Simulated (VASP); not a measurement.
Runs of VASP 6.6.1 on AgI. The structure is that of space group F-43m (No. 216), or close to it. The cells are those of the table. 

| level | potentials or basis | cell | k mesh | cutoff (eV) | smearing | dipole correction | tolerance level | purpose | gap on the mesh (eV) | pressure (GPa) |
| --- | --- | --- | --- | --- | --- | --- | --- | --- | --- | --- |
| LDA | VASP PAW LDA potentials, release 64 (I, Ag) | a = 4.667 Å, angles 60.0°, 2 atoms | 7 × 7 × 7 | 500 | fermi-dirac 0.05 eV | no | - | - | 1.09 | -3.5 |
| PBEsol | VASP PAW PBE potentials, release 64 (I, Ag) | a = 4.546 Å, angles 60.0°, 2 atoms | 7 × 7 × 7 | 500 | fermi-dirac 0.05 eV | no | - | - | 1.20 | 0.3 |
| PBE | VASP PAW PBE potentials, release 64 (I, Ag) | a = 4.637 Å, angles 60.0°, 2 atoms | 7 × 7 × 7 | 500 | fermi-dirac 0.05 eV | no | - | - | (c) | (b) |
| PBEsol | VASP PAW PBE potentials, release 64 (I, Ag) | a = 4.515 Å, angles 60.0°, 2 atoms | 7 × 7 × 7 | 500 | fermi-dirac 0.05 eV | no | - | - | 1.20 | (a) |
| LDA | VASP PAW LDA potentials, release 64 (I, Ag) | a = 4.637 Å, angles 60.0°, 2 atoms | 7 × 7 × 7 | 500 | fermi-dirac 0.05 eV | no | - | - | 1.09 | -3.1 |
| LDA | VASP PAW LDA potentials, release 64 (I, Ag) | a = 4.515 Å, angles 60.0°, 2 atoms | 7 × 7 × 7 | 500 | fermi-dirac 0.05 eV | no | - | - | 1.09 | -0.7 |
| LAK | VASP PAW PBE potentials, release 64 (I, Ag) | a = 4.577 Å, angles 60.0°, 2 atoms | 12 × 12 × 12 | 650 | gaussian 0.03 eV | - | tight | levels | 1.93 | 4.1 |
| PBEsol+D4 | VASP PAW PBE potentials, release 64 (I, Ag) | a = 4.520 Å, angles 60.0°, 2 atoms | 7 × 7 × 7 | 500 | fermi-dirac 0.05 eV | no | - | - | 1.20 | -0.1 |
| PBEsol | VASP PAW PBE potentials, release 64 (I, Ag) | a = 4.562 Å, angles 60.0°, 2 atoms | 7 × 7 × 7 | 500 | fermi-dirac 0.05 eV | no | - | - | 1.20 | 0.0 |
| LDA | VASP PAW LDA potentials, release 64 (I, Ag) | a = 4.577 Å, angles 60.0°, 2 atoms | 7 × 7 × 7 | 500 | fermi-dirac 0.05 eV | no | - | - | 1.09 | -2.1 |
| PBEsol+D3(BJ) | VASP PAW PBE potentials, release 64 (I, Ag) | a = 4.496 Å, angles 60.0°, 2 atoms | 7 × 7 × 7 | 500 | fermi-dirac 0.05 eV | no | - | - | 1.20 | -0.1 |
| PBEsol | VASP PAW PBE potentials, release 64 (I, Ag) | a = 4.564 Å, angles 60.0°, 2 atoms | 5 × 5 × 5 | 500 | fermi-dirac 0.05 eV | no | - | - | 1.20 | 0.0 |

Alike in all rows: task single point; no spin polarisation.

**Question.** Estimate the missing entries.

**Answer.** (a) 1.1; (b) 0.9; (c) 1.34.

Caveats: spin-orbit coupling is left out, which moves the levels of the heavy elements; the PAW data sets were made with another functional, which shifts forces and pressure a little (at least some runs); the cell stands under tension (at least some runs); the cell stands under pressure (at least some runs).

A k mesh can miss the band edges, and the runs leave out spin-orbit coupling on Ag, I.

Wall time of the runs with 2 atoms in the input: PBEsol+D3(BJ) single point, 29 s; PBEsol single point (4 runs), 22 to 34 s each; LDA single point (4 runs), 31 to 39 s each; PBEsol+D4 single point, 41 s; PBE single point, 45 s; LAK single point, 3.9 min. They ran on one MPI rank of Intel Xeon 6975P-C (Granite Rapids) or Intel Xeon 8259CL. Launch command: `mpirun -np 1 vasp_std > vasp.out`. The times give a sense of scale, and aren't a controlled comparison. The hosts were shared, so the times are rough.
